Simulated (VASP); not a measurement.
**InAs: single point with PBE+D3(BJ)**

The system is InAs, a slab with vacuum.

```
In As
1.0
     4.33535    0.00000    0.00000
    -2.16768    3.75453    0.00000
     0.00000    0.00000   18.83907
In As
2 2
Direct
  0.33333 0.66667 0.27440
  0.55556 0.77778 0.52492
  0.66667 0.33333 0.23887
  0.22222 0.11111 0.48938
```

This cell differs from its parent crystal: layers slid over each other.

- Program: VASP 6.6.1
- Task: single point
- Functional: PBE
- Dispersion: D3(BJ)
- Potentials or basis: VASP PAW PBE potentials, release 64 (In_d, As)
- Cutoff: 400 eV
- k mesh: 6 × 6 × 1
- Occupations: gaussian, width 0.05 eV
- Spin: no spin polarisation

```json
{
 "Largest force": "0.132 eV/Å",
 "Band gap on the k mesh": "0.11 eV",
 "Dispersion energy per atom": "-0.175 eV"
}
```

Forces in eV/Å, atoms in the order of the input:
```
In  -0.015 -0.009  0.131
In   0.017  0.010 -0.016
As   0.020  0.011  0.002
As  -0.022 -0.013 -0.117
```

Levels at points of the mesh, in eV from the valence-band top:
| k point | band 14 | band 15 | band 16 | band 17 | band 18 | band 19 | band 20 | band 21 | band 22 | band 23 |
| --- | --- | --- | --- | --- | --- | --- | --- | --- | --- | --- |
| (0.00, 0.00, 0.00) | -2.22 | -0.78 | -0.77 | 0.00 | 0.00 | 0.11 | 0.85 | 2.42 | 3.87 | 4.22 |
| (0.50, 0.00, 0.00) | -5.01 | -2.01 | -1.30 | -1.23 | -0.45 | 0.88 | 1.58 | 2.13 | 2.84 | 5.01 |
| (0.00, 0.50, 0.00) | -5.01 | -2.01 | -1.30 | -1.22 | -0.49 | 0.92 | 1.59 | 2.07 | 2.80 | 5.02 |

It took 2.3 min on 1 thread of Intel(R) Xeon(R) Processor (Emerald Rapids) (shared host), peak memory 0.34 GiB.

Caveat: the cell differs from its parent crystal (layers slid over each other); semilocal functionals underestimate gaps, and a narrow one can read as zero; spin-orbit coupling is left out, which moves the levels of the heavy elements.
